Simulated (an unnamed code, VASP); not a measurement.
## Two plane-wave programs on AgCl

File POSCAR:

```
AgCl
1.0
    3.5439752393      0.0000000000      0.0000000000
    0.0000000000      3.5439752393      0.0000000000
    0.0000000000      0.0000000000      3.3955880419
Ag Cl
1 1
Direct
    0.0000000000      0.0000000000      0.0000000000
    0.5000000000      0.5000000000      0.5000000000
```

File INCAR.step1:

```
SYSTEM = AgCl
ALGO     = Normal         ! electronic algorithm
EDIFF    = 1E-5           ! SCF threshold, eV
ENCUT    = 520            ! plane-wave cutoff, eV
GGA      = PE             ! functional
ISIF     = 2              ! what is computed and relaxed
ISMEAR   = 0              ! smearing method
KPAR     = 2            
LASPH    = .TRUE.         ! aspherical terms in the spheres
LCHARG   = .FALSE.        ! write CHGCAR
LREAL    = .FALSE.        ! projectors in reciprocal space
LWAVE    = .TRUE.         ! write WAVECAR
NBANDS   = 16             ! bands
NELM     = 60             ! most SCF steps
PREC     = Accurate       ! precision mode
SIGMA    = 0.01           ! smearing width, eV
```

File INCAR.step2:

```
SYSTEM = AgCl
ALGO     = Normal         ! electronic algorithm
EDIFF    = 1E-7           ! SCF threshold, eV
ENCUT    = 520            ! plane-wave cutoff, eV
GGA      = PE             ! functional
HFSCREEN = 0.2079         ! screening, 1/A
ISIF     = 2              ! what is computed and relaxed
ISMEAR   = 0              ! smearing method
ISTART   = 1            
KPAR     = 2            
LASPH    = .TRUE.         ! aspherical terms in the spheres
LCHARG   = .FALSE.        ! write CHGCAR
LHFCALC  = .TRUE.         ! exact exchange
LREAL    = .FALSE.        ! projectors in reciprocal space
LWAVE    = .FALSE.        ! write WAVECAR
NBANDS   = 16             ! bands
NELM     = 60             ! most SCF steps
PREC     = Accurate       ! precision mode
PRECFOCK = Normal       
SIGMA    = 0.01           ! smearing width, eV
```

File KPOINTS:

```
k-points
0
G
  6 6 6
  0 0 0
```

Input for the unnamed code:

```yaml
crystal:
  lattice:
    - [3.5439752393, 0.0, 0.0]
    - [0.0, 3.5439752393, 0.0]
    - [0.0, 0.0, 3.3955880419]
  atoms:
    - { symbol: Ag, position: [0.0, 0.0, 0.0] }
    - { symbol: Cl, position: [0.5, 0.5, 0.5] }
kpoints:
  mp_grid: { grid: [6, 6, 6] }
  band_path:
    path: [[0.0, 0.0, 0.0], [0.0, 0.5, 0.0], [0.5, 0.5, 0.0], [0.5, 0.5, 0.5]]
    npoints: 1
hamiltonian:
  xc: hse06
scf:
  occupations: { method: fixed }
  n_extra_bands: 4
output:
  forces: true
  stress: true
  eigenvalues: true
```

Change from the starting cell: biaxial_xy strain +4.4%.

Alike in both runs: task single point; functional HSE06; k mesh 6 × 6 × 6; no spin polarisation.

|  | VASP | unnamed code |
| --- | --- | --- |
| version | VASP 6.6.1 | unnamed code |
| potentials or method | VASP PAW PBE potentials, release 64 (Ag, Cl) | plane waves, PAW |
| plane-wave cutoff (eV) | 520 | 420 |
| occupations | gaussian, width 0.01 eV | fixed |
| valence electrons in the cell | 18 | 26 |

|  | VASP | unnamed code | unnamed code less VASP |
| --- | --- | --- | --- |
| gap on the k mesh at the Fermi level (eV) | 1.87 | 1.88 | +0.012 |
| pressure (GPa) | -2.5 | -2.4 | +0.12 |
| traceless stress, the component that is largest in VASP (GPa) | 1.60 | 1.60 | +0.002 |

VASP's potentials hold 18 valence electrons a cell and the unnamed code's 26, so a difference there can come from the potentials and not from the codes. The unnamed code's warnings: stress exchange threshold loose, stress scf threshold loose.

How long it took:

- unnamed code: 22 s of wall time on 4 threads (processor not recorded), started by `dft run input.yaml --threads 4 --pin off --max-ram 3686MiB --backend cpu --events-out ev --progress --plain --runs-dir out`.

Each run was timed once on a host shared with other jobs, which can slow it. A time includes anything else that the run computed. The unnamed code was a development build. These times show the scale of the cost.
